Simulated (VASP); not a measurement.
# BaLiMnF (P4/nmm) in VASP: notebook

BaLiMnF is run at these levels: PBE; tasks: single point, relaxation of cell and atoms.

All numbers are computed with VASP 6.6.1; they aren't measurements. Logs are shortened: lines on timing, memory, paths and dates and some standing lists are left out, and cuts for length are marked.

**1. The cell of the first run**

The structure is tetragonal, space group P4/nmm (No. 129). The conventional cell has a = 4.097 Å, b = 4.097 Å, c = 9.570 Å, α = 90.00°, β = 90.00°, γ = 90.00°. Within 3.5 Å of Ba (site symmetry 4mm) lie 4 F at 2.63 Å and 4 Li at 3.38 Å. Mn (site symmetry -4m2) has 4 Li at 2.47 Å and 4 Mn at 2.90 Å within 3.3 Å. Within 3.4 Å of Li (site symmetry 4mm) lie 4 Mn at 2.47 Å and 4 Ba at 3.38 Å. F (site symmetry -4m2) has 4 Ba at 2.63 Å and 4 F at 2.90 Å within 3.5 Å.

**2. Single point, PBE**

INCAR

```
PREC     = Accurate       # precision mode
ENCUT    = 750            # plane-wave cutoff, eV
EDIFF    = 1E-6           # SCF threshold, eV
ISMEAR   = -1             # smearing method
SIGMA    = 0.0391         # smearing width, eV
LREAL    = F              # projectors in reciprocal space
LASPH    = T              # aspherical terms in the spheres
NELM     = 120            # most SCF steps
ALGO     = Normal         # electronic algorithm
ISIF     = 2              # what is computed and relaxed
LWAVE    = F              # write WAVECAR
LCHARG   = T              # write CHGCAR
GGA      = PE             # functional
LELF     = T              # ELF
LVHAR    = T            
NBANDS   = 43             # bands
GGA_COMPAT= F
```

KPOINTS

```
regular mesh
0
Gamma
  4 4 2
```

POSCAR

```
BaLiMnF
1.0
    4.0973319764      0.0000000000      0.0000000000
    0.0000000000      4.0973319764      0.0000000000
    0.0000000000      0.0000000000      9.5700149791
Ba Mn Li F
2 2 2 2
Direct
    0.2500000000      0.2500000000      0.3268479812
    0.7500000000      0.7500000000      0.6731520188
    0.2500000000      0.7500000000      0.0000000000
    0.7500000000      0.2500000000      0.0000000000
    0.7500000000      0.7500000000      0.1442574857
    0.2500000000      0.2500000000      0.8557425143
    0.2500000000      0.7500000000      0.5000000000
    0.7500000000      0.2500000000      0.5000000000
```

Potentials or basis: VASP PAW PBE potentials, release 64 (Ba_sv, Mn_pv, Li_sv, F).

The run is started by

```bash
> cat potpaw_PBE.64/Ba_sv/POTCAR potpaw_PBE.64/Mn_pv/POTCAR potpaw_PBE.64/Li_sv/POTCAR potpaw_PBE.64/F/POTCAR > POTCAR
> mpirun -np 1 vasp_std > vasp.out
```

OUTCAR:

```text
PREC = Accurate
   ENCUT = 750
   EDIFF = 1E-6
   ISMEAR = -1
   LREAL = F
   LASPH = T
   NELM = 120
   ISIF = 2
   GGA = PE

 ion  position               nearest neighbor table
   1  0.250  0.250  0.327-   7 2.63   8 2.63   7 2.63   8 2.63   5 3.38   5 3.38   5 3.38   5 3.38
                             4 3.74   3 3.74   4 3.74   3 3.74   2 4.40   2 4.40   2 4.40   2 4.40
   2  0.750  0.750  0.673-   7 2.63   8 2.63   8 2.63   7 2.63   6 3.38   6 3.38   6 3.38   6 3.38
                             3 3.74   4 3.74   4 3.74   3 3.74   1 4.40   1 4.40   1 4.40   1 4.40
   3  0.250  0.750  0.000-   5 2.47   6 2.47   6 2.47   5 2.47   4 2.90   4 2.90   4 2.90   4 2.90
                             2 3.74   1 3.74   2 3.74   1 3.74
   4  0.750  0.250  0.000-   5 2.47   6 2.47   5 2.47   6 2.47   3 2.90   3 2.90   3 2.90   3 2.90
                             1 3.74   2 3.74   2 3.74   1 3.74
   5  0.750  0.750  0.144-   3 2.47   4 2.47   4 2.47   3 2.47   1 3.38   1 3.38   1 3.38   1 3.38

   6  0.250  0.250  0.856-   3 2.47   4 2.47   3 2.47   4 2.47   2 3.38   2 3.38   2 3.38   2 3.38

   7  0.250  0.750  0.500-   1 2.63   2 2.63   1 2.63   2 2.63
   8  0.750  0.250  0.500-   1 2.63   2 2.63   2 2.63   1 2.63

  LATTYP: Found a simple tetragonal cell.
 ALAT       =     4.0973319764
 C/A-ratio  =     2.3356699028

  Lattice vectors:

 A1 = (   4.0973319764,   0.0000000000,   0.0000000000)
 A2 = (   0.0000000000,   4.0973319764,   0.0000000000)
 A3 = (   0.0000000000,   0.0000000000,   9.5700149791)

Analysis of symmetry for initial positions (statically):
=====================================================================
 Subroutine PRICEL returns:
 Original cell was already a primitive cell.

 Routine SETGRP: Setting up the symmetry group for a
 simple tetragonal supercell.

 Subroutine GETGRP returns: Found 16 space group operations
 (whereof  4 operations were pure point group operations)
 out of a pool of 16 trial point group operations.

The static configuration has the point symmetry C_2h.
 The point group associated with its full space group is D_4h.

Analysis of symmetry for dynamics (positions and initial velocities):
=====================================================================
 Subroutine PRICEL returns:
 Original cell was already a primitive cell.

 Routine SETGRP: Setting up the symmetry group for a
 simple tetragonal supercell.

[... 107 lines left out ...]
   NSW    =      0    number of steps for IOM
   IBRION =     -1    ionic relax: 0-MD 1-quasi-New 2-CG
   NFREE  =      0    steps in history (QN), initial steepest desc. (CG)
   ISIF   =      2    stress and relaxation
   ISYM   =      2    0-nonsym 1-usesym 2-fastsym
   POTIM  = 0.5000    time-step for ionic-motion
   TEBEG  =    0.0;   TEEND  =   0.0 temperature during run
   PSTRESS=    0.0 pullay stress
   NELECT =      66.0000    total number of electrons
   NUPDOWN=      -1.0000    fix difference up-down
   EMIN   =  10.00;   EMAX   =-10.00  energy-range for DOS
   EFERMI =   0.00;   METHOD = LEGACY
   ISMEAR =    -1;   SIGMA  =   0.04  broadening in eV -4-tet -1-fermi 0-gaus
   EFERMI_NEDOS =   21; number of points for ismear=-14 and -15
   IALGO  =     38    algorithm
   IMIX   =      4    mixing-type and parameters
     AMIX     =   0.40;   BMIX     =  1.00
     AMIX_MAG =   1.60;   BMIX_MAG =  1.00
  volume/ion in A,a.u.               =      20.08       135.53
  Fermi-wavevector in a.u.,A,eV,Ry     =   1.216983  2.299764 20.150875  1.481048
  Thomas-Fermi vector in A             =   2.352319
   LORBIT       =      0    0 simple, 1 ext, 2 COOP (PROOUT), +10 PAW based schemes
   GGA     = PE    functional components
   LHFCALC =     F    Hartree Fock is set to
   AEXX    =    0.0000 exact exchange contribution
   IVDW    =     0    specifies the selected vdW correction
   LEPSILON=     F    determine dielectric tensor
   LRPA    =     F    only Hartree local field effects (RPA)
 non-spin polarized calculation
  energy-cutoff  :      750.00
  volume of cell :      160.66
 maximum number of plane-waves:      7514
 NGX is ok and might be reduce to    40
   NGX = 19   NGY = 19   NGZ = 43

 number of electron      65.9999992 magnetization

 Free energy of the ion-electron system (eV)
  ---------------------------------------------------
  ext. energy  EPLUGINS =         0.00000000
  ---------------------------------------------------
  free energy    TOTEN  =       -34.83597069 eV

  energy without entropy =      -34.78187208  energy(sigma->0) =      -34.80892139

 E-fermi :   3.4713     XC(G=0):  -9.2847

 val. band max:        3.4572929802   @ k =   0.5000   0.2500   0.0000
 cond. band min:       3.4998242103   @ k =   0.5000   0.0000   0.0000
 fundamental gap:      0.0425312302
 Fermi energy:         3.4712808789

 k-point     1 :       0.0000    0.0000    0.0000
  band No.  band energies     occupation
      1     -44.1235      2.00000
      2     -44.1235      2.00000
      3     -44.0509      2.00000
      4     -44.0509      2.00000
      5     -43.9029      2.00000
      6     -43.8843      2.00000
[... 541 lines left out ...]
     42       5.4026      0.00000
     43       9.0114      0.00000

------------------------ aborting loop because EDIFF is reached ----------------------------------------

  FORCE on cell =-STRESS in cart. coord.  units (eV):
  Direction    XX          YY          ZZ          XY          YZ          ZX
  --------------------------------------------------------------------------------------
  -------------------------------------------------------------------------------------
  Total        0.5515162      0.5515162      0.7382295      0.0000000      0.0000000      0.0000000
  in kB        5.4998893      5.4998893      7.3618516      0.0000000      0.0000000      0.0000000
  external PRESSURE =       6.1205434 kB  Pullay stress =       0.0000000 kB

 VOLUME and BASIS-vectors are now :
 -----------------------------------------------------------------------------
  energy-cutoff  :      750.00
  volume of cell :      160.66
      direct lattice vectors                 reciprocal lattice vectors
     4.097331976  0.000000000  0.000000000     0.244061259  0.000000000  0.000000000
     0.000000000  4.097331976  0.000000000     0.000000000  0.244061259  0.000000000
     0.000000000  0.000000000  9.570014979     0.000000000  0.000000000  0.104493044

 POSITION                                       TOTAL-FORCE (eV/Angst)
 -----------------------------------------------------------------------------------
      1.02433      1.02433      3.12794        -0.000000      0.000000     -0.133931
      3.07300      3.07300      6.44207        -0.000000      0.000000      0.133931
      1.02433      3.07300      0.00000        -0.000000      0.000000      0.000000
      3.07300      1.02433      0.00000         0.000000      0.000000      0.000000
      3.07300      3.07300      1.38055        -0.000000     -0.000000     -0.011740
      1.02433      1.02433      8.18947         0.000000      0.000000      0.011740
      1.02433      3.07300      4.78501        -0.000000      0.000000      0.000000
      3.07300      1.02433      4.78501         0.000000     -0.000000      0.000000
 -----------------------------------------------------------------------------------
    total drift:                                0.000000      0.000000      0.000000

  FREE ENERGIE OF THE ION-ELECTRON SYSTEM (eV)
  ---------------------------------------------------
  free  energy   TOTEN  =       -34.8359706930 eV

  energy  without entropy=      -34.7818720808  energy(sigma->0) =      -34.80892139
```

OSZICAR:

```text
N       E                     dE             d eps       ncg     rms          rms(c)
DAV:   1     0.841393083618E+03    0.84139E+03   -0.40274E+04  1040   0.204E+03
DAV:   2     0.597358065794E+02   -0.78166E+03   -0.74462E+03  1141   0.506E+02
DAV:   3    -0.320289074083E+02   -0.91765E+02   -0.88199E+02  1390   0.163E+02
DAV:   4    -0.407913556434E+02   -0.87624E+01   -0.85921E+01  1578   0.369E+01
DAV:   5    -0.411172005928E+02   -0.32584E+00   -0.32548E+00  1461   0.719E+00    0.243E+01
DAV:   6    -0.663788087007E+02   -0.25262E+02   -0.18678E+02  1101   0.715E+01    0.710E+01
DAV:   7    -0.359324242663E+02    0.30446E+02   -0.73768E+01  1171   0.465E+01    0.101E+01
DAV:   8    -0.351167103112E+02    0.81571E+00   -0.76687E+00  1301   0.116E+01    0.631E+00
DAV:   9    -0.348864442894E+02    0.23027E+00   -0.11309E+00  1298   0.523E+00    0.310E+00
DAV:  10    -0.348478350995E+02    0.38609E-01   -0.16423E-01  1359   0.198E+00    0.160E+00
DAV:  11    -0.348387572817E+02    0.90778E-02   -0.35419E-02  1469   0.885E-01    0.775E-01
DAV:  12    -0.348368674771E+02    0.18898E-02   -0.69481E-03  1373   0.421E-01    0.382E-01
DAV:  13    -0.348361005136E+02    0.76696E-03   -0.31899E-03  1263   0.236E-01    0.139E-01
DAV:  14    -0.348359625854E+02    0.13793E-03   -0.13990E-03  1533   0.150E-01    0.201E-02
DAV:  15    -0.348359735793E+02   -0.10994E-04   -0.97409E-05  1485   0.377E-02    0.161E-02
DAV:  16    -0.348359708979E+02    0.26814E-05   -0.12638E-05  1304   0.183E-02    0.572E-03
DAV:  17    -0.348359706930E+02    0.20496E-06   -0.16294E-06   767   0.750E-03
   1 F= -.34835971E+02 E0= -.34808921E+02  d E =-.540986E-01
```

stdout:

```text
POSCAR found type information on POSCAR BaMnLiF
 POSCAR found :  4 types and       8 ions
 scaLAPACK will be used
 LDA part: xc-table for (Slater+PW92), standard interpolation
 POSCAR, INCAR and KPOINTS ok, starting setup
 FFT: planning ... GRIDC
 FFT: planning ... GRID_SOFT
 FFT: planning ... GRID
 WAVECAR not read
 entering main loop
```

Wall time 5.8 min (1 thread of Intel Xeon 8259CL, shared host); peak memory 0.46 GiB.

Results:

```
Free energy            : -34.8360 eV
Pressure               : 0.6 GPa
Largest force          : 0.134 eV/Å
Band gap on the k mesh : zero (bands 33 and 34 overlap by 0.57 eV)
```

Forces in eV/Å, atoms in the order of the input:
```
Ba   0.000  0.000 -0.134
Ba   0.000  0.000  0.134
Mn   0.000  0.000  0.000
Mn   0.000  0.000  0.000
Li   0.000  0.000 -0.012
Li   0.000  0.000  0.012
F    0.000  0.000  0.000
F    0.000  0.000  0.000
```

Levels at points of the mesh, in eV from the Fermi level:
```
           k point  band 31  band 32  band 33  band 34  band 35  band 36
(0.00, 0.00, 0.00)    -0.89    -0.14     0.32     0.32     0.45     0.68
(0.50, 0.00, 0.00)    -0.61    -0.61    -0.25    -0.25     0.03     0.03
(0.50, 0.50, 0.00)    -0.13    -0.13    -0.06    -0.06     0.50     0.50
(0.00, 0.00, 0.50)    -0.88    -0.05     0.32     0.32     0.64     0.68
(0.50, 0.00, 0.50)    -0.61    -0.61    -0.25    -0.25     0.03     0.03
(0.50, 0.50, 0.50)    -0.17    -0.17    -0.07    -0.07     0.50     0.50
```

Caveat: the k points lie up to 0.38 Å⁻¹ apart, too coarse for converged energies and pressures of a metal; spin-orbit coupling is left out, which moves the levels of the heavy elements; the run has no spin polarisation. Spin polarisation is off, so any magnetic state and its effect on volume and gap are missing.

**3. Relaxation of cell and atoms, PBE**

This run uses another cell than the first one, of 20.34 Å³/atom.

INCAR

```
SYSTEM = BaLiMnF
ALGO = Normal ; EDIFF = 1E-7
EDIFFG = -0.01 ; ENCUT = 750
GGA = PE ; GGA_COMPAT = .False.
IBRION = 2 ; ISIF = 3
ISMEAR = -1 ; LASPH = .True.
LCHARG = .False. ; LREAL = .False.
LWAVE = .False. ; NELM = 120
NELMIN = 4 ; NSW = 60
PREC = Accurate ; SIGMA = 0.0391
```

KPOINTS

```
k-points
0
Gamma
  4 4 2
  0 0 0
```

POSCAR

```
BaLiMnF
1.0
    4.1516350000      0.0000000000      0.0000000000
    0.0000000000      4.1516350000      0.0000000000
    0.0000000000      0.0000000000      9.4411560000
Ba Mn Li F
2 2 2 2
Direct
    0.2500000000      0.2500000000      0.3334300000
    0.7500000000      0.7500000000      0.6665700000
    0.2500000000      0.7500000000      0.0000000000
    0.7500000000      0.2500000000      0.0000000000
    0.7500000000      0.7500000000      0.1444000000
    0.2500000000      0.2500000000      0.8556000000
    0.2500000000      0.7500000000      0.5000000000
    0.7500000000      0.2500000000      0.5000000000
```

Potentials or basis: VASP PAW PBE potentials, release 64 (Ba_sv, Mn_pv, Li_sv, F).

The run is started by

```bash
> cat potpaw_PBE.64/Ba_sv/POTCAR potpaw_PBE.64/Mn_pv/POTCAR potpaw_PBE.64/Li_sv/POTCAR potpaw_PBE.64/F/POTCAR > POTCAR
> mpirun -np 1 vasp_std > vasp.out
```

It took 36 min on 1 thread of Intel Xeon 8259CL, shared host; peak memory 0.48 GiB.

The run converged. Its results:

* Free energy: -34.8426 eV
* Relaxed volume: 20.32 Å³/atom
* Relaxed cell: a = 4.115 Å, b = 4.115 Å, c = 9.598 Å, α = 90.00°, β = 90.00°, γ = 90.00°
* Space group after relaxing (to 0.1 Å): P4/nmm (No. 129)
* Energy gained by relaxing: 7.8 meV/atom
* Ionic steps: 12
* Pressure after relaxing: 0.0 GPa
* Largest force after relaxing: 0.007 eV/Å
* Band gap on the k mesh: zero (bands 33 and 34 overlap by 0.56 eV)

Forces on the atoms (eV/Å):
```
Ba   0.000  0.000 -0.007
Ba   0.000  0.000  0.007
Mn   0.000  0.000  0.000
Mn   0.000  0.000  0.000
Li   0.000  0.000  0.006
Li   0.000  0.000 -0.006
F    0.000  0.000  0.000
F    0.000  0.000  0.000
```

Step by step:
```
step  energy change (eV)  largest force (eV/Å)  pressure (GPa)  volume (Å³)
   1              0.0000                0.7264            0.91       162.73
   2             -0.0440                0.2788           -0.37       165.46
   3             -0.0465                0.1527           -0.71       166.28
   4             -0.0576                0.0725           -0.37       164.46
   5             -0.0616                0.0156            0.00       162.65
   6             -0.0616                0.0148            0.00       162.58
   7             -0.0616                0.0217            0.04       162.43
   8             -0.0617                0.0222            0.04       162.47
   9             -0.0620                0.0241            0.01       162.57
  10             -0.0617                0.0287           -0.05       162.76
  11             -0.0620                0.0254           -0.02       162.63
  12             -0.0620                0.0066            0.05       162.54
```

Final structure:
```cif
data_structure
_symmetry_space_group_name_H-M 'P 1'
_symmetry_Int_Tables_number 1
_cell_length_a 4.1151
_cell_length_b 4.1151
_cell_length_c 9.5982
_cell_angle_alpha 90.000
_cell_angle_beta 90.000
_cell_angle_gamma 90.000
_cell_volume 162.54
loop_
_atom_site_label
_atom_site_type_symbol
_atom_site_fract_x
_atom_site_fract_y
_atom_site_fract_z
_atom_site_occupancy
Ba1 Ba 0.25000 0.25000 0.32604 1
Ba2 Ba 0.75000 0.75000 0.67396 1
Mn1 Mn 0.25000 0.75000 0.00000 1
Mn2 Mn 0.75000 0.25000 0.00000 1
Li1 Li 0.75000 0.75000 0.14280 1
Li2 Li 0.25000 0.25000 0.85720 1
F1 F 0.25000 0.75000 0.50000 1
F2 F 0.75000 0.25000 0.50000 1
```

Levels at points of the mesh, in eV from the Fermi level:
| k point | band 30 | band 31 | band 32 | band 33 | band 34 | band 35 | band 36 | band 37 |
| --- | --- | --- | --- | --- | --- | --- | --- | --- |
| (0.00, 0.00, 0.00) | -0.87 | -0.87 | -0.13 | 0.31 | 0.31 | 0.48 | 0.67 | 1.17 |
| (0.50, 0.00, 0.00) | -0.63 | -0.60 | -0.60 | -0.24 | -0.24 | 0.03 | 0.03 | 0.94 |
| (0.50, 0.50, 0.00) | -0.54 | -0.12 | -0.12 | -0.07 | -0.07 | 0.49 | 0.49 | 0.59 |
| (0.00, 0.00, 0.50) | -0.87 | -0.87 | -0.04 | 0.31 | 0.31 | 0.67 | 0.67 | 1.17 |
| (0.50, 0.00, 0.50) | -0.66 | -0.60 | -0.60 | -0.25 | -0.25 | 0.03 | 0.03 | 1.03 |
| (0.50, 0.50, 0.50) | -0.52 | -0.16 | -0.16 | -0.07 | -0.07 | 0.49 | 0.49 | 0.60 |

Caveat: the k points lie up to 0.38 Å⁻¹ apart in the final cell, too coarse for converged energies and pressures of a metal; spin-orbit coupling is left out, which moves the levels of the heavy elements; the run has no spin polarisation.
